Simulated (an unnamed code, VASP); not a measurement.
Two plane-wave programs on Li2SnHgTe4

```
CELL_PARAMETERS angstrom
-3.20602 3.20602 6.36133
3.20602 -3.20602 6.36133
3.20602 3.20602 -6.36133
ATOMIC_POSITIONS crystal
Li 0.75000 0.25000 0.50000
Li 0.25000 0.75000 0.50000
Hg 0.00000 0.00000 0.00000
Sn 0.50000 0.50000 0.00000
Te 0.87601 0.87601 0.48767
Te 0.12399 0.61166 0.00000
Te 0.61166 0.12399 0.00000
Te 0.38834 0.38834 0.51233
```

Alike in both runs: task single point; functional PBE; k mesh 6 × 6 × 6; no spin polarisation.

|  | VASP | unnamed code |
| --- | --- | --- |
| version | VASP 6.6.1 | unnamed code |
| potentials or method | VASP PAW PBE potentials, release 64 (Li_sv, Hg, Sn_d, Te) | plane waves, PAW |
| plane-wave cutoff (eV) | 520 | 420 |
| occupations | gaussian, width 0.01 eV | fixed |
| valence electrons in the cell | 56 | 104 |

VASP gave:

- gap on the k mesh at the Fermi level (eV): 0.54
- rms of the force components (eV/Å): 0.056

**Question.** Estimate the unnamed code's values.

**Answer.** gap on the k mesh at the Fermi level (eV): 0.55; rms of the force components (eV/Å): 0.053.

Atom by atom the forces differ by 0.004 eV/Å (rms over components). VASP's potentials hold 56 valence electrons a cell and the unnamed code's 104, so a difference there can come from the potentials and not from the codes.

Neither program's run includes spin-orbit coupling. Noted on VASP's run: the cutoff is under 1.25 times that of the potentials, so the pressure is a little rough.

Run times:

|  | VASP | unnamed code |
| --- | --- | --- |
| wall time | not given | 24 s |
| run on | 1 core | 2 threads |
| processor | AMD EPYC 9R14 (Zen 4) | Arm Neoverse V2 |
| launch command | `mpirun -np 1 vasp_std > vasp.out` | `dft run input.yaml --threads 2 --pin off --max-ram 3686MiB --backend cpu --events-out ev --progress --plain --runs-dir out` |

Each run was timed once on a host shared with other jobs, which can slow it. A time includes anything else that the run computed. The unnamed code was a development build. These times show the scale of the cost.
